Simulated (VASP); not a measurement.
# TaN (Pm-3m) in VASP: further runs, part 2 of 2

VASP 6.6.1. Earlier steps stand in the parts before.

## (3) Relaxation of cell and atoms, PBEsol, target pressure 30 GPa, at which the enthalpy is minimised

This run uses another cell than the first one, of 9.62 Å³/atom.

File INCAR:

```
SYSTEM = TaN
PREC     = Accurate       ! precision mode
ENCUT    = 600            ! plane-wave cutoff, eV
EDIFF    = 1E-7           ! SCF threshold, eV
ISMEAR   = -1             ! smearing method
SIGMA    = 0.05           ! smearing width, eV
LREAL    = .FALSE.        ! projectors in reciprocal space
LASPH    = .TRUE.         ! aspherical terms in the spheres
NELM     = 120            ! most SCF steps
ALGO     = Normal         ! electronic algorithm
ISIF     = 3              ! what is computed and relaxed
LWAVE    = .FALSE.        ! write WAVECAR
LCHARG   = .FALSE.        ! write CHGCAR
GGA      = PS             ! functional
IBRION   = 2              ! ionic algorithm
NSW      = 80             ! ionic steps
EDIFFG   = -0.01          ! ionic threshold
PSTRESS  = 300.0        
GGA_COMPAT= .FALSE.      
NELMIN   = 4
```

File KPOINTS:

```
regular mesh
0
G
  9 9 9
  0 0 0
```

File POSCAR:

```
TaN
1.0
    2.6800000000      0.0000000000      0.0000000000
    0.0000000000      2.6800000000      0.0000000000
    0.0000000000      0.0000000000      2.6800000000
Ta N
1 1
Direct
    0.0000000000      0.0000000000      0.0000000000
    0.5000000000      0.5000000000      0.5000000000
```

Potentials or basis: VASP PAW PBE potentials, release 64 (Ta_pv, N).

Command:

```console
$ cat potpaw_PBE.64/Ta_pv/POTCAR potpaw_PBE.64/N/POTCAR > POTCAR
$ mpirun -np 1 vasp_std > vasp.out
```

OUTCAR:

```text
SYSTEM = TaN
   PREC = Accurate
   ENCUT = 600
   EDIFF = 1E-7
   ISMEAR = -1
   LREAL = .FALSE.
   LASPH = .TRUE.
   NELM = 120
   ISIF = 3
   GGA = PS
   IBRION = 2
   NSW = 80
   EDIFFG = -0.01
   PSTRESS = 300.0
   NELMIN = 4

 ion  position               nearest neighbor table
   1  0.000  0.000  0.000-   2 2.32   2 2.32   2 2.32   2 2.32   2 2.32   2 2.32   2 2.32   2 2.32

   2  0.500  0.500  0.500-   1 2.32   1 2.32   1 2.32   1 2.32   1 2.32   1 2.32   1 2.32   1 2.32

  LATTYP: Found a simple cubic cell.
 ALAT       =     2.6800000000

  Lattice vectors:

 A1 = (   2.6800000000,   0.0000000000,   0.0000000000)
 A2 = (   0.0000000000,   2.6800000000,   0.0000000000)
 A3 = (   0.0000000000,   0.0000000000,   2.6800000000)

Analysis of symmetry for initial positions (statically):
=====================================================================
 Subroutine PRICEL returns:
 Original cell was already a primitive cell.

 Routine SETGRP: Setting up the symmetry group for a
 simple cubic supercell.

 Subroutine GETGRP returns: Found 48 space group operations
 (whereof 48 operations were pure point group operations)
 out of a pool of 48 trial point group operations.

The static configuration has the point symmetry O_h .

Analysis of symmetry for dynamics (positions and initial velocities):
=====================================================================
 Subroutine PRICEL returns:
 Original cell was already a primitive cell.

 Routine SETGRP: Setting up the symmetry group for a
 simple cubic supercell.

 Subroutine GETGRP returns: Found 48 space group operations
 (whereof 48 operations were pure point group operations)
 out of a pool of 48 trial point group operations.

The dynamic configuration has the point symmetry O_h .

 Subroutine INISYM returns: Found 48 space group operations
 (whereof 48 operations are pure point group operations),
 and found     1 'primitive' translations

----------------------------------------------------------------------------------------

                                     Primitive cell

  volume of cell :      19.2488

  direct lattice vectors                    reciprocal lattice vectors
     2.680000000  0.000000000  0.000000000     0.373134328  0.000000000  0.000000000
     0.000000000  2.680000000  0.000000000     0.000000000  0.373134328  0.000000000
     0.000000000  0.000000000  2.680000000     0.000000000  0.000000000  0.373134328

  length of vectors
     2.680000000  2.680000000  2.680000000     0.373134328  0.373134328  0.373134328

  position of ions in fractional coordinates (direct lattice)
     0.000000000  0.000000000  0.000000000
     0.500000000  0.500000000  0.500000000

  ion indices of the primitive-cell ions
   primitive index   ion index
                 1           1
                 2           2

----------------------------------------------------------------------------------------

 KPOINTS: regular mesh

Automatic generation of k-mesh.
 Grid dimensions read from file:
 generate k-points for:    9    9    9

 Generating k-lattice:

  Cartesian coordinates                     Fractional coordinates (reciprocal lattice)
     0.041459370  0.000000000  0.000000000     0.111111111  0.000000000  0.000000000
     0.000000000  0.041459370  0.000000000     0.000000000  0.111111111  0.000000000
[... 41 lines left out ...]
   number of dos      NEDOS =    301   number of ions     NIONS =      2
   total plane-waves  NPLWV =  13824
   dimension x,y,z NGX =    24 NGY =   24 NGZ =   24
   dimension x,y,z NGXF=    48 NGYF=   48 NGZF=   48
   ions per type =               1   1
   NGX,Y,Z   is equivalent  to a cutoff of  14.89, 14.89, 14.89 a.u.
   NGXF,Y,Z  is equivalent  to a cutoff of  29.78, 29.78, 29.78 a.u.
 SYSTEM =  TaN
   PREC   = accura    normal or accurate (medium, high low for compatibility)
   ISTART =      0    job   : 0-new  1-cont  2-samecut
   ICHARG =      2    charge: 1-file 2-atom 10-const
   ISPIN  =      1    spin polarized calculation?
   LNONCOLLINEAR =      F non collinear calculations
   LSORBIT =      F    spin-orbit coupling
   LASPH  =      T    aspherical Exc in radial PAW
   ENCUT  =  600.0 eV  44.10 Ry    6.64 a.u.   5.35  5.35  5.35*2*pi/ulx,y,z
   NELM   =    120;   NELMIN=  4; NELMDL= -5     # of ELM steps
   EDIFF  = 0.1E-06   stopping-criterion for ELM
   LREAL  =      F    real-space projection
   EDIFFG = -.1E-01   stopping-criterion for IOM
   NSW    =     80    number of steps for IOM
   IBRION =      2    ionic relax: 0-MD 1-quasi-New 2-CG
   NFREE  =      1    steps in history (QN), initial steepest desc. (CG)
   ISIF   =      3    stress and relaxation
   ISYM   =      2    0-nonsym 1-usesym 2-fastsym
   POTIM  = 0.5000    time-step for ionic-motion
   TEBEG  =    0.0;   TEEND  =   0.0 temperature during run
   PSTRESS=  300.0 pullay stress
   NELECT =      16.0000    total number of electrons
   NUPDOWN=      -1.0000    fix difference up-down
   EMIN   =  10.00;   EMAX   =-10.00  energy-range for DOS
   EFERMI =   0.00;   METHOD = LEGACY
   ISMEAR =    -1;   SIGMA  =   0.05  broadening in eV -4-tet -1-fermi 0-gaus
   EFERMI_NEDOS =   21; number of points for ismear=-14 and -15
   IALGO  =     38    algorithm
   IMIX   =      4    mixing-type and parameters
     AMIX     =   0.40;   BMIX     =  1.00
     AMIX_MAG =   1.60;   BMIX_MAG =  1.00
  volume/ion in A,a.u.               =       9.62        64.95
  Fermi-wavevector in a.u.,A,eV,Ry     =   1.539265  2.908789 32.236779  2.369336
  Thomas-Fermi vector in A             =   2.645517
   LORBIT       =      0    0 simple, 1 ext, 2 COOP (PROOUT), +10 PAW based schemes
   GGA     = PS    functional components
   LHFCALC =     F    Hartree Fock is set to
   AEXX    =    0.0000 exact exchange contribution
   IVDW    =     0    specifies the selected vdW correction
   LEPSILON=     F    determine dielectric tensor
   LRPA    =     F    only Hartree local field effects (RPA)
 conjugate gradient relaxation of ions
 non-spin polarized calculation
  energy-cutoff  :      600.00
  volume of cell :       19.25
 maximum number of plane-waves:       656
 NGX is ok and might be reduce to    24

--------------------------------------- Ionic step        1  -------------------------------------------

 number of electron      15.9999999 magnetization

 Free energy of the ion-electron system (eV)
  ---------------------------------------------------
  ext. energy  EPLUGINS =         0.00000000
  ---------------------------------------------------
  free energy    TOTEN  =       -22.17010672 eV

  energy without entropy =      -22.16507044  energy(sigma->0) =      -22.16758858

------------------------ aborting loop because EDIFF is reached ----------------------------------------

  FORCE on cell =-STRESS in cart. coord.  units (eV):
  Direction    XX          YY          ZZ          XY          YZ          ZX
  --------------------------------------------------------------------------------------
  -------------------------------------------------------------------------------------
  Total        2.3171503      2.3171503      2.3171503     -0.0000000     -0.0000000      0.0000000
  in kB      192.8681020    192.8681020    192.8681020     -0.0000000     -0.0000000      0.0000000
  external PRESSURE =    -107.1318980 kB  Pullay stress =     300.0000000 kB
[... 25 lines left out ...]
--------------------------------------- Ionic step        2  -------------------------------------------

 number of electron      15.9999998 magnetization

 E-fermi :  10.7334     XC(G=0): -14.7595

 val. band max:       10.6198320011   @ k =   0.4444   0.3333   0.2222
 cond. band min:      10.8168541893   @ k =   0.3333   0.3333   0.2222
 fundamental gap:      0.1970221882
 Fermi energy:        10.7333512463

 k-point     1 :       0.0000    0.0000    0.0000
  band No.  band energies     occupation
      1     -23.5842      2.00000
      2     -23.5842      2.00000
      3     -23.5842      2.00000
      4      -8.6199      2.00000
      5       5.3071      2.00000
      6       5.3071      2.00000
      7       8.2010      2.00000
      8       8.2010      2.00000
      9       8.2010      2.00000
     10      15.8582      0.00000
     11      16.0184      0.00000
     12      16.0184      0.00000
[... 420 lines left out ...]
--------------------------------------- Ionic step        4  -------------------------------------------

 number of electron      16.0000002 magnetization

 Free energy of the ion-electron system (eV)
  ---------------------------------------------------
  ext. energy  EPLUGINS =         0.00000000
  ---------------------------------------------------
  free energy    TOTEN  =       -22.10025928 eV

  energy without entropy =      -22.09560958  energy(sigma->0) =      -22.09793443

 E-fermi :   9.7939     XC(G=0): -14.3519

 val. band max:        9.6616737170   @ k =   0.4444   0.3333   0.2222
 cond. band min:       9.8654993955   @ k =   0.3333   0.3333   0.2222
 fundamental gap:      0.2038256786
 Fermi energy:         9.7938951904

 k-point     1 :       0.0000    0.0000    0.0000
  band No.  band energies     occupation
      1     -24.6162      2.00000
      2     -24.6162      2.00000
      3     -24.6162      2.00000
      4      -8.8458      2.00000
      5       4.9032      2.00000
      6       4.9032      2.00000
      7       7.4403      2.00000
      8       7.4403      2.00000
      9       7.4403      2.00000
     10      13.8870      0.00000
     11      14.7234      0.00000
     12      14.7234      0.00000
[... 378 lines left out ...]
  energy  without entropy=      -22.0956095766  energy(sigma->0) =      -22.09793443

  enthalpy is  TOTEN    =       -18.5814805102 eV   P V=        3.5187787664

 reached required accuracy - stopping structural energy minimisation
```

Run time: 15 s. Hardware: 1 thread of Intel Xeon 8481C, shared host; peak memory 0.16 GiB.

Results:

* Free energy: -22.1003 eV
* Relaxed volume: 9.40 Å³/atom
* Relaxed cell: a = 2.659 Å, b = 2.659 Å, c = 2.659 Å, α = 90.00°, β = 90.00°, γ = 90.00°
* Space group after relaxing (to 0.1 Å): Pm-3m (No. 221)
* Energy change on relaxing (the run minimises the enthalpy): +34.9 meV/atom
* Ionic steps: 4
* Pressure after relaxing: 30.0 GPa
* Band gap on the k mesh: zero (bands 8 and 9 overlap by 8.38 eV)

The path:
```
step  energy change (eV)  largest force (eV/Å)  pressure (GPa)  volume (Å³)
   1              0.0000                0.0000           19.29        19.25
   2              0.4533                0.0000           68.17        17.51
   3              0.0677                0.0000           29.68        18.80
   4              0.0698                0.0000           29.98        18.79
```

Final structure:
```
Ta N
1.0
     2.65865    0.00000    0.00000
     0.00000    2.65865    0.00000
     0.00000    0.00000    2.65865
Ta N
1 1
Direct
  0.00000 0.00000 0.00000
  0.50000 0.50000 0.50000
```

Levels at points of the mesh, in eV from the Fermi level:
| k point | band 6 | band 7 | band 8 | band 9 | band 10 | band 11 |
| --- | --- | --- | --- | --- | --- | --- |
| (0.00, 0.00, 0.00) | -4.89 | -2.35 | -2.35 | -2.35 | 4.09 | 4.93 |

Caveat: the cell is relaxed towards a set pressure, so the run minimises the enthalpy, not the energy; the PAW data sets were made with another functional, which shifts forces and pressure a little; spin-orbit coupling is left out, which moves the levels of the heavy elements.

## (4) Single point, PBEsol

This run uses another cell than the first one, of 9.37 Å³/atom.

File INCAR:

```
PREC = Accurate ; ENCUT = 600
EDIFF = 1E-6 ; ISMEAR = -1
SIGMA = 0.05 ; LREAL = False
LASPH = True ; NELM = 120
ALGO = Normal ; ISIF = 2
LWAVE = False ; LCHARG = True
GGA = PS ; LELF = True
LVHAR = True ; NBANDS = 15
GGA_COMPAT = False
```

File KPOINTS:

```
Automatic mesh
0
Gamma
  9 9 9
```

File POSCAR:

```
TaN
1.0
    2.6560210115      0.0000000000      0.0000000000
    0.0000000000      2.6560210115      0.0000000000
    0.0000000000      0.0000000000      2.6560210115
Ta N
1 1
Direct
    0.0000000000      0.0000000000      0.0000000000
    0.5000000000      0.5000000000      0.5000000000
```

Command:

```console
$ cat potpaw_PBE.64/Ta_pv/POTCAR potpaw_PBE.64/N/POTCAR > POTCAR
$ mpirun -np 1 vasp_std > vasp.out
```

Wall time 9 s (1 thread of Intel Xeon 8481C, shared host); peak memory 0.15 GiB.

It converged, with:

```
Free energy            : -22.0887 eV
Pressure               : 31.4 GPa
Band gap on the k mesh : zero (bands 8 and 9 overlap by 8.41 eV)
```

Levels at points of the mesh, in eV from the Fermi level:
```csv
k point,band 5,band 6,band 7,band 8,band 9,band 10,band 11,band 12
"(0.00, 0.00, 0.00)",-4.91,-4.91,-2.36,-2.36,-2.36,4.13,4.94,4.94
```

Caveat: the cell stands under pressure; the PAW data sets were made with another functional, which shifts forces and pressure a little; spin-orbit coupling is left out, which moves the levels of the heavy elements.

## (5) The runs side by side

```csv
task,cell,gap on the mesh (eV),pressure (GPa)
single point,"a = 2.723 Å, 2 atoms",none,0.8
relaxation of cell and atoms,"relaxed to 30 GPa from a = 2.680 Å, 2 atoms",none,30.0
single point,"a = 2.656 Å, 2 atoms",none,31.4
```

Alike in all rows: level PBEsol; potentials or basis VASP PAW PBE potentials, release 64 (Ta_pv, N); no spin polarisation; k mesh 9 × 9 × 9; cutoff (eV) 600; smearing fermi-dirac 0.05 eV.

Caveats: the PAW data sets were made with another functional, which shifts forces and pressure a little; spin-orbit coupling is left out, which moves the levels of the heavy elements; the cell is relaxed towards a set pressure, so the run minimises the enthalpy, not the energy (at least some runs); the cell stands under pressure (at least some runs).

Absolute energies hang on the potentials; compare differences alone.

The gap in the log of VASP goes by the Fermi energy; the results here count the filled bands.